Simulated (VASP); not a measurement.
Wanted: the native input for a VASP 6.6.1 run.

```
Task                   : single point
Functional             : PBE
Dispersion             : D3(BJ)
Potentials or basis    : VASP PAW PBE potentials, release 64 (B, N, H)
Cutoff                 : 520 eV
k mesh                 : 12 × 12 × 1
Occupations            : gaussian, width 0.02 eV
Spin                   : no spin polarisation
Dipole correction      : yes
Further INCAR settings : ALGO = Normal; EDIFF = 1e-06; NBANDS = 20; NELMDL = -8
```

The structure of BH2N lies in POSCAR:

```
BH2N
1.0
    2.5834822208      0.0000000000      0.0000000000
   -1.2917411104      2.2373612334      0.0000000000
    0.0000000000      0.0000000000     43.5918000640
B N H
2 2 4
Direct
    0.3333333333      0.6666666667      0.4512620898
    0.0000000000      0.0000000000      0.5568233061
    0.6666666667      0.3333333333      0.4395044038
    0.6666666667      0.3333333333      0.5448446992
    0.3333333333      0.6666666667      0.4788214115
    0.6666666667      0.3333333333      0.4157829677
    0.0000000000      0.0000000000      0.5842864869
    0.6666666667      0.3333333333      0.5211720536
```

The input as run:

INCAR

```
SYSTEM = BH2N
ALGO     = Normal         ! electronic algorithm
DIPOL    = 0.5 0.5 0.499
EDIFF    = 1E-6           ! SCF threshold, eV
ENCUT    = 520            ! plane-wave cutoff, eV
GGA      = PE             ! functional
GGA_COMPAT= .FALSE.      
IDIPOL   = 3            
ISIF     = 2              ! what is computed and relaxed
ISMEAR   = 0              ! smearing method
IVDW     = 12             ! dispersion correction
LASPH    = .TRUE.         ! aspherical terms in the spheres
LCHARG   = .FALSE.        ! write CHGCAR
LDIPOL   = .TRUE.       
LREAL    = .FALSE.        ! projectors in reciprocal space
LWAVE    = .FALSE.        ! write WAVECAR
NBANDS   = 20             ! bands
NELM     = 120            ! most SCF steps
NELMDL   = -8           
PREC     = Accurate       ! precision mode
SIGMA    = 0.02           ! smearing width, eV
```

KPOINTS

```
k-points
0
G
  12 12 1
  0 0 0
```

Potentials or basis: VASP PAW PBE potentials, release 64 (B, N, H).

Run with:

```sh
$ cat potpaw_PBE.64/B/POTCAR potpaw_PBE.64/N/POTCAR potpaw_PBE.64/H/POTCAR > POTCAR
$ mpirun -np 1 vasp_std > vasp.out
```

It gave:

```json
{
  "Largest force": "0.019 eV/Å",
  "Band gap on the k mesh": "zero (filled and empty bands touch)",
  "Dispersion energy per atom": "-0.081 eV"
}
```

It took 6.7 min on 1 thread of Intel(R) Xeon(R) Processor (Emerald Rapids) (shared host), peak memory 0.41 GiB.
